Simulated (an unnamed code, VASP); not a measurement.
## Two plane-wave programs on MgSe

```xyz
2
Lattice="0.0157 2.9825 2.9489 2.9825 0.0157 2.9489 2.9982 2.9982 0.0000" Properties=species:S:1:pos:R:3 pbc="T T T"
Mg    0.0000    0.0000    0.0063
Se    1.4991    1.4991    1.4681
```

Change from the starting cell: strained cell.

Alike in both runs: functional PBEsol; k mesh 6 × 6 × 6; occupations gaussian, width 0.02 eV; no spin polarisation.

The unnamed code relaxed the structure, and its values are those at the end. VASP's run is a single point on that final structure, the one shown.

```csv
,VASP,unnamed code
version,VASP 6.6.1,unnamed code
potentials or method,"VASP PAW PBE potentials, release 64 (Mg, Se), cutoff 600 eV","scalar-relativistic, plane waves, PAW"
valence electrons in the cell,8,26
```

VASP gave:

| Quantity | Value |
| --- | --- |
| gap on the k mesh at the Fermi level (eV) | 2.49 |
| least direct gap on the mesh (eV) | 2.49 |
| pressure (GPa) | -0.1 |

Estimate the unnamed code's values.

gap on the k mesh at the Fermi level (eV): 2.48; least direct gap on the mesh (eV): 2.48; pressure (GPa): -0.1.

VASP's potentials were made for PBE, not for PBEsol, and the unnamed code warns of the same on its side. VASP's potentials hold 8 valence electrons a cell and the unnamed code's 26, so a difference there can come from the potentials and not from the codes. The unnamed code's warnings: stress scf threshold loose.

Time and hardware:

|  | unnamed code | VASP |
| --- | --- | --- |
| wall time | 1.7 s | not given |
| run on | 4 threads | 1 core |
| processor | Intel Xeon 6975P-C (Granite Rapids) | Intel Xeon 6975P-C (Granite Rapids) |
| launch command | `dft run input.yaml --threads 4 --pin off --max-ram 10240MiB --backend cpu --events-out ev --progress --plain --runs-dir out` | `mpirun -np 1 vasp_std > vasp.out` |

Each time is that of a single run on a shared host, so it is rough. The unnamed code's time covers its whole relaxation, of 2 steps. The unnamed code was a development build. These times show the scale of the cost.
